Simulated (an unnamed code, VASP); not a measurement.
**One calculation of Al9H, two programs**

```xyz
20
Lattice="5.7071 0.0000 0.0000 -1.4268 9.7015 0.0000 0.0000 0.0000 22.7904" Properties=species:S:1:pos:R:3 pbc="T T T"
Al    1.4268    0.6295    4.0000
Al    4.2803    0.6295    4.0000
Al    1.4268    3.3172    4.9957
Al    4.2803    3.3172    4.9957
Al    0.0000    5.7950    5.1949
Al    2.8535    5.7950    5.1949
Al    1.4268    8.2728    5.3940
Al    4.2803    8.2728    5.3940
Al    0.0003    1.2390    6.4001
Al    2.8538    1.2390    6.4001
Al   -0.0072    3.9216    7.5233
Al    2.8463    3.9216    7.5233
Al    1.4238    6.3997    7.6799
Al    4.2774    6.3997    7.6799
Al   -0.0083    8.8388    7.8610
Al    2.8452    8.8388    7.8610
Al    1.4319    1.7599    8.7904
Al    4.2854    1.7599    8.7904
H     2.9629    3.3800   10.8404
H     2.7454    4.8591   10.8404
```

Alike in both runs: task single point; functional PBE; k mesh 5 × 3 × 1; occupations gaussian, width 0.1 eV; no spin polarisation.

```csv
,VASP,unnamed code
version,VASP 6.6.1,unnamed code
potentials or method,"VASP PAW PBE potentials, release 64 (Al, H)","scalar-relativistic, plane waves, PAW"
plane-wave cutoff (eV),520,420
valence electrons in the cell,56,56
```

|  | VASP | unnamed code | unnamed code less VASP |
| --- | --- | --- | --- |
| gap on the k mesh at the Fermi level (eV) | none | none | - |
| rms of the force components (eV/Å) | 0.602 | 0.602 | -0.0006 |
| work function, face that differs most (eV) | 4.17 | 4.16 | -0.002 |

Atom by atom the forces differ by 0.001 eV/Å (rms over components). A gap of «none» marks a metal or a gap that the smearing closes.

Run times:

|  | VASP | unnamed code |
| --- | --- | --- |
| wall time | not given | 65 s |
| run on | 1 core | 1 thread |
| processor | Intel Xeon 6975P-C (Granite Rapids) | Arm Neoverse V1 |
| launch command | `mpirun -np 1 vasp_std > vasp.out` | `dft run input.yaml --threads 1 --pin off --max-ram 3072MiB --backend cpu --events-out ev --progress --plain --runs-dir out` |

Each time is that of a single run on a shared host, so it is rough. A run may also have computed things that aren't shown. The unnamed code was a development build. These times show the scale of the cost.
